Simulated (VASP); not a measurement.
Runs of VASP 6.6.1 on Sc. The structure is that of space group P6_3/mmc (No. 194), or close to it. The cells are those of the table. 

```tsv
task	cell	k mesh	cutoff (eV)	gap on the mesh (eV)	pressure (GPa)
single point	a = 3.294, b = 3.294, c = 5.124 Å, angles 90.0, 90.0, 120.0°, 2 atoms	18 × 18 × 10	520	none	2.2
single point	a = 3.200, b = 3.200, c = 4.978 Å, angles 90.0, 90.0, 120.0°, 2 atoms	18 × 18 × 10	520	none	8.2
single point	a = 3.339, b = 3.339, c = 5.194 Å, angles 90.0, 90.0, 120.0°, 2 atoms	18 × 18 × 10	520	none	0.0
single point	a = 3.248, b = 3.248, c = 5.052 Å, angles 90.0, 90.0, 120.0°, 2 atoms	18 × 18 × 10	520	none	(a)
relaxation of cell and atoms	relaxed from a = 3.309, b = 3.309, c = 5.273 Å, angles 90.0, 90.0, 120.0°, 2 atoms	11 × 11 × 6	600	none	0.0
```

Alike in all rows: level BLYP; potentials or basis VASP PAW PBE potentials, release 64 (Sc_sv); no spin polarisation; smearing fermi-dirac 0.1 eV.

Problem. Estimate the missing entries.

Solution. (a) 4.9.

Caveats: the PAW data sets were made with another functional, which shifts forces and pressure a little; the cell stands under pressure (at least some runs).

A gap of «none» marks levels without a gap at the run's occupations.

Wall time of the runs with 2 atoms in the input: BLYP single point (4 runs), 49 to 85 s each; BLYP cell relaxation, 1.8 min. They ran on one MPI rank of Intel Xeon 6975P-C (Granite Rapids). Launch command: `mpirun -np 1 vasp_std > vasp.out`. This isn't a like-for-like benchmark. The hosts were shared, so the times are rough.
